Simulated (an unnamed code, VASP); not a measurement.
# One calculation of Pb, two programs

```xyz
1
Lattice="-1.9750 1.9750 1.9750 1.9750 -1.9750 1.9750 1.9750 1.9750 -1.9750" Properties=species:S:1:pos:R:3 pbc="T T T"
Pb    0.0000    0.0000    0.0000
```

Alike in both runs: task single point; functional PBE; k mesh 8 × 8 × 8; occupations gaussian, width 0.05 eV; no spin polarisation.

|  | VASP | unnamed code |
| --- | --- | --- |
| version | VASP 6.6.1 | unnamed code |
| potentials or method | VASP PAW PBE potentials, release 64 (Pb_d) | scalar-relativistic, plane waves, PAW |
| plane-wave cutoff (eV) | 500 | 420 |
| valence electrons in the cell | 14 | 14 |

|  | VASP | unnamed code | unnamed code less VASP |
| --- | --- | --- | --- |
| gap on the k mesh at the Fermi level (eV) | none | none | - |
| pressure (GPa) | 1.6 | 1.6 | +0.05 |

A gap of «none» marks a metal or a gap that the smearing closes.

Spin-orbit coupling is off throughout.
